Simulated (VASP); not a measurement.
# SnO2 (P1) in VASP: single point with LDA

Aim: the single point of SnO2 with LDA.

All numbers are computed with VASP 6.6.1; they aren't measurements. Logs are shortened: lines on timing, memory, paths and dates and some standing lists are left out, and cuts for length are marked.

## (1) The cell of the first run

The typed cell holds 6 atoms: a = 5.814 Å, b = 5.814 Å, c = 5.814 Å, α = 140.05°, β = 140.05°, γ = 57.78°.

## (2) Single point, LDA (atoms moved at random)

INCAR reads:

```
ALGO     = Normal         # electronic algorithm
EDIFF    = 1E-6           # SCF threshold, eV
ENCUT    = 520            # plane-wave cutoff, eV
ISIF     = 2              # what is computed and relaxed
ISMEAR   = 0              # smearing method
LASPH    = True           # aspherical terms in the spheres
LCHARG   = True           # write CHGCAR
LELF     = True           # ELF
LREAL    = False          # projectors in reciprocal space
LVHAR    = True         
LWAVE    = False          # write WAVECAR
NBANDS   = 35             # bands
NELM     = 80             # most SCF steps
PREC     = Accurate       # precision mode
SIGMA    = 0.05           # smearing width, eV
```

KPOINTS reads:

```
k-points
0
Gamma
  8 8 8
```

POSCAR reads:

```
SnO2
1.0
   -1.9861130375      1.9861130375      5.0901677907
    1.9861130375     -1.9861130375      5.0901677907
    1.9861130375      1.9861130375     -5.0901677907
Sn O
2 4
Direct
    0.7162952211      0.2489744281      0.4930394627
    0.0102619406     -0.0010665605     -0.0295279313
    0.7594648176      0.7375946404     -0.0415918248
    0.9999803666      0.5701337456      0.6527934571
    0.2412804862      0.1770457394     -0.0120998420
    0.5227171679      0.0173180069      0.4373866784
```

Potentials or basis: VASP PAW LDA potentials, release 64 (Sn_d, O).

Run with:

```sh
cat potpaw_LDA.64/Sn_d/POTCAR potpaw_LDA.64/O/POTCAR > POTCAR
mpirun -np 1 vasp_std > vasp.out
```

OUTCAR:

```text
EDIFF = 1E-6
   ENCUT = 520
   ISIF = 2
   ISMEAR = 0
   LASPH = True
   LREAL = False
   NELM = 80
   PREC = Accurate

 ion  position               nearest neighbor table
   1  0.716  0.249  0.493-   5 1.83   3 1.84   6 1.89   5 2.19   3 2.19   4 2.31   2 2.94   2 3.00
                             2 3.43   2 3.58
   2  0.010  0.999  0.970-   4 1.60   6 1.94   5 2.00   6 2.09   3 2.55   4 2.59   1 2.94   1 3.00
                             1 3.43   1 3.58
   3  0.759  0.738  0.958-   1 1.84   1 2.19   2 2.55
   4  1.000  0.570  0.653-   2 1.60   1 2.31   2 2.59
   5  0.241  0.177  0.988-   1 1.83   2 2.00   1 2.19
   6  0.523  0.017  0.437-   1 1.89   2 1.94   2 2.09

  LATTYP: Found a body centered tetragonal cell.
 ALAT       =     3.9722260750
 C/A-ratio  =     2.5628791990

  Lattice vectors:

 A1 = (  -1.9861130375,   1.9861130375,   5.0901677907)
 A2 = (   1.9861130375,  -1.9861130375,   5.0901677907)
 A3 = (   1.9861130375,   1.9861130375,  -5.0901677907)

Analysis of symmetry for initial positions (statically):
=====================================================================
 Subroutine PRICEL returns:
 Original cell was already a primitive cell.

 Routine SETGRP: Setting up the symmetry group for a
 body centered tetragonal supercell.

 Subroutine GETGRP returns: Found  1 space group operations
 (whereof  1 operations were pure point group operations)
 out of a pool of 16 trial point group operations.

The static configuration has the point symmetry C_1 .

Analysis of symmetry for dynamics (positions and initial velocities):
=====================================================================
 Subroutine PRICEL returns:
 Original cell was already a primitive cell.

 Routine SETGRP: Setting up the symmetry group for a
 body centered tetragonal supercell.

 Subroutine GETGRP returns: Found  1 space group operations
 (whereof  1 operations were pure point group operations)
 out of a pool of 16 trial point group operations.

The dynamic configuration has the point symmetry C_1 .

 Subroutine INISYM returns: Found  1 space group operations
 (whereof  1 operations are pure point group operations),
 and found     1 'primitive' translations

----------------------------------------------------------------------------------------

                                     Primitive cell

  volume of cell :      80.3156

  direct lattice vectors                    reciprocal lattice vectors
    -1.986113038  1.986113038  5.090167791     0.000000000  0.251748008  0.098228589
     1.986113038 -1.986113038  5.090167791     0.251748008  0.000000000  0.098228589
     1.986113038  1.986113038 -5.090167791     0.251748008  0.251748008  0.000000000

  length of vectors
     5.813699178  5.813699178  5.813699178     0.270233075  0.270233075  0.356025447

  position of ions in fractional coordinates (direct lattice)
     0.716295221  0.248974428  0.493039463
     0.010261941  0.998933440  0.970472069
     0.759464818  0.737594640  0.958408175
     0.999980367  0.570133746  0.652793457
     0.241280486  0.177045739  0.987900158
     0.522717168  0.017318007  0.437386678

  ion indices of the primitive-cell ions
   primitive index   ion index
                 1           1
                 2           2
                 3           3
                 4           4
                 5           5
                 6           6

----------------------------------------------------------------------------------------

 KPOINTS: k-points

Automatic generation of k-mesh.
 Grid dimensions read from file:
 generate k-points for:    8    8    8

 Generating k-lattice:

  Cartesian coordinates                     Fractional coordinates (reciprocal lattice)
     0.000000000  0.031468501  0.012278574     0.125000000  0.000000000 -0.000000000
     0.031468501  0.000000000  0.012278574     0.000000000  0.125000000 -0.000000000
     0.031468501  0.031468501  0.000000000     0.000000000  0.000000000  0.125000000

  Length of vectors
     0.033779134  0.033779134  0.044503181

  Shift w.r.t. Gamma in fractional coordinates (k-lattice)
     0.000000000  0.000000000  0.000000000

 Subroutine IBZKPT returns following result:
 ===========================================

 Found    260 irreducible k-points:

 Following reciprocal coordinates:
            Coordinates               Weight
  0.000000  0.000000  0.000000      1.000000
  0.125000  0.000000  0.000000      2.000000
  0.000000  0.125000  0.000000      2.000000
  0.000000  0.125000 -0.125000      2.000000
  0.125000  0.000000 -0.125000      2.000000
  0.250000  0.000000  0.000000      2.000000
[... 16 lines left out ...]
  0.000000  0.375000 -0.125000      2.000000
  0.125000  0.250000 -0.375000      2.000000
 [... further k-points ...]
   k-points           NKPTS =    260   k-points in BZ     NKDIM =    260   number of bands    NBANDS=     35
   number of dos      NEDOS =    301   number of ions     NIONS =      6
   total plane-waves  NPLWV = 110592
   dimension x,y,z NGX =    48 NGY =   48 NGZ =   48
   dimension x,y,z NGXF=    96 NGYF=   96 NGZF=   96
   ions per type =               2   4
   NGX,Y,Z   is equivalent  to a cutoff of  13.73, 13.73, 13.73 a.u.
   NGXF,Y,Z  is equivalent  to a cutoff of  27.45, 27.45, 27.45 a.u.
 SYSTEM =  unknown system
   PREC   = accura    normal or accurate (medium, high low for compatibility)
   ISTART =      0    job   : 0-new  1-cont  2-samecut
   ICHARG =      2    charge: 1-file 2-atom 10-const
   ISPIN  =      1    spin polarized calculation?
   LNONCOLLINEAR =      F non collinear calculations
   LSORBIT =      F    spin-orbit coupling
   LASPH  =      T    aspherical Exc in radial PAW
   ENCUT  =  520.0 eV  38.22 Ry    6.18 a.u.  10.81 10.81 10.81*2*pi/ulx,y,z
   NELM   =     80;   NELMIN=  2; NELMDL= -5     # of ELM steps
   EDIFF  = 0.1E-05   stopping-criterion for ELM
   LREAL  =      F    real-space projection
   EDIFFG = 0.1E-04   stopping-criterion for IOM
   NSW    =      0    number of steps for IOM
   IBRION =     -1    ionic relax: 0-MD 1-quasi-New 2-CG
   NFREE  =      0    steps in history (QN), initial steepest desc. (CG)
   ISIF   =      2    stress and relaxation
   ISYM   =      2    0-nonsym 1-usesym 2-fastsym
   POTIM  = 0.5000    time-step for ionic-motion
   TEBEG  =    0.0;   TEEND  =   0.0 temperature during run
   PSTRESS=    0.0 pullay stress
   NELECT =      52.0000    total number of electrons
   NUPDOWN=      -1.0000    fix difference up-down
   EMIN   =  10.00;   EMAX   =-10.00  energy-range for DOS
   EFERMI =   0.00;   METHOD = LEGACY
   ISMEAR =     0;   SIGMA  =   0.05  broadening in eV -4-tet -1-fermi 0-gaus
   EFERMI_NEDOS =   21; number of points for ismear=-14 and -15
   IALGO  =     38    algorithm
   IMIX   =      4    mixing-type and parameters
     AMIX     =   0.40;   BMIX     =  1.00
     AMIX_MAG =   1.60;   BMIX_MAG =  1.00
  volume/ion in A,a.u.               =      13.39        90.33
  Fermi-wavevector in a.u.,A,eV,Ry     =   1.416259  2.676341 27.290414  2.005789
  Thomas-Fermi vector in A             =   2.537612
   LORBIT       =      0    0 simple, 1 ext, 2 COOP (PROOUT), +10 PAW based schemes
   GGA     = CA    functional components
   LHFCALC =     F    Hartree Fock is set to
   AEXX    =    0.0000 exact exchange contribution
   IVDW    =     0    specifies the selected vdW correction
   LEPSILON=     F    determine dielectric tensor
   LRPA    =     F    only Hartree local field effects (RPA)
 non-spin polarized calculation
 Gauss-broadening in eV      SIGMA  =   0.05
  energy-cutoff  :      520.00
  volume of cell :       80.32
 maximum number of plane-waves:      2202
 NGX is ok and might be reduce to    48

 number of electron      52.0000000 magnetization

 Free energy of the ion-electron system (eV)
  ---------------------------------------------------
  ext. energy  EPLUGINS =         0.00000000
  ---------------------------------------------------
  free energy    TOTEN  =       -35.67219857 eV

  energy without entropy =      -35.67219857  energy(sigma->0) =      -35.67219857

 E-fermi :   4.8045     XC(G=0): -10.9257

 val. band max:        4.5591325693   @ k =   0.5000   0.5000   0.0000
 cond. band min:       5.1554145702   @ k =   0.0000   0.0000   0.0000
 fundamental gap:      0.5962820009
 Fermi energy:         4.8045240377

 k-point     1 :       0.0000    0.0000    0.0000
  band No.  band energies     occupation
      1     -17.9345      2.00000
      2     -17.1119      2.00000
      3     -16.7112      2.00000
      4     -15.9588      2.00000
      5     -15.8608      2.00000
      6     -15.7579      2.00000
[... 27 lines left out ...]
     34      16.1913      0.00000
     35      16.8572      0.00000

 k-point     2 :       0.1250    0.0000    0.0000
  band No.  band energies     occupation
      1     -17.9293      2.00000
      2     -17.0500      2.00000
      3     -16.6728      2.00000
      4     -15.9549      2.00000
      5     -15.8619      2.00000
      6     -15.7557      2.00000
[... 27 lines left out ...]
     34      16.3489      0.00000
     35      16.6948      0.00000

 k-point     3 :       0.0000    0.1250    0.0000
  band No.  band energies     occupation
      1     -17.9276      2.00000
      2     -17.1069      2.00000
      3     -16.6983      2.00000
      4     -15.9322      2.00000
      5     -15.8602      2.00000
      6     -15.7556      2.00000
[... 27 lines left out ...]
     34      16.1760      0.00000
     35      16.7063      0.00000
[... 723 lines left out ...]
 k-point    23 :       0.0000    0.3750   -0.1250
  band No.  band energies     occupation
      1     -17.9083      2.00000
      2     -17.0339      2.00000
      3     -16.6170      2.00000
      4     -15.9086      2.00000
      5     -15.8060      2.00000
      6     -15.7601      2.00000
[... 27 lines left out ...]
     34      16.0767      0.00000
     35      16.5828      0.00000

 k-point    24 :       0.1250    0.2500   -0.3750
  band No.  band energies     occupation
      1     -17.9001      2.00000
      2     -16.8852      2.00000
      3     -16.5616      2.00000
      4     -15.9684      2.00000
      5     -15.8530      2.00000
      6     -15.7631      2.00000
[... 27 lines left out ...]
     34      15.7497      0.00000
     35      16.2508      0.00000

 [... further k-points ...]
[... 5 lines left out ...]
  --------------------------------------------------------------------------------------
  -------------------------------------------------------------------------------------
  Total       20.7458425     14.2991433     11.4446537     -1.5010645     -0.2318965      9.5373875
  in kB      413.8487470    285.2466723    228.3038436    -29.9440068     -4.6259910    190.2567152
  external PRESSURE =     309.1330877 kB  Pullay stress =       0.0000000 kB

 VOLUME and BASIS-vectors are now :
 -----------------------------------------------------------------------------
  energy-cutoff  :      520.00
  volume of cell :       80.32
      direct lattice vectors                 reciprocal lattice vectors
    -1.986113038  1.986113038  5.090167791     0.000000000  0.251748008  0.098228589
     1.986113038 -1.986113038  5.090167791     0.251748008  0.000000000  0.098228589
     1.986113038  1.986113038 -5.090167791     0.251748008  0.251748008  0.000000000

 POSITION                                       TOTAL-FORCE (eV/Angst)
 -----------------------------------------------------------------------------------
      0.05108      1.90738      2.40373        -2.978061      4.866479      5.668091
      3.89108     -0.03615      0.19711        14.737962     -3.628617      2.445309
      1.86007      1.94694      2.74183         5.665815      0.263925      1.058013
      0.44280      2.15025      4.66932       -18.470748      0.883088     -6.610072
      1.83450      2.08966     -2.89923        -0.131896     -6.108394     -0.076288
     -0.13508      1.87248      0.52250         1.176929      3.723520     -2.485053
 -----------------------------------------------------------------------------------
    total drift:                               -0.000937      0.000142      0.000128

  FREE ENERGIE OF THE ION-ELECTRON SYSTEM (eV)
  ---------------------------------------------------
  free  energy   TOTEN  =       -35.6721985698 eV

  energy  without entropy=      -35.6721985698  energy(sigma->0) =      -35.67219857
```

Wall time 27 min (1 thread of Intel Xeon Platinum 8488C (Sapphire Rapids), shared host); peak memory 0.66 GiB.

What came out:

```yaml
Free_energy: -35.6722 eV
Pressure: 30.9 GPa
Largest_force: 19.638 eV/Å
Band_gap_on_the_k_mesh: 0.60 eV (least direct gap 0.94 eV)
```

Forces on the atoms (eV/Å):
```
Sn   -2.978   4.866   5.668
Sn   14.738  -3.629   2.445
O     5.666   0.264   1.058
O   -18.471   0.883  -6.610
O    -0.132  -6.108  -0.076
O     1.177   3.724  -2.485
```

Caveat: the cell differs from its parent crystal (atoms moved at random); the stress differs along the axes, from 23 to 41 GPa; semilocal functionals underestimate gaps, and a narrow one can read as zero; spin-orbit coupling is left out, which moves the levels of the heavy elements; forces of over 1 eV/Å act on the atoms, so gaps and moduli don't describe the material at rest. A k mesh can miss the band edges.
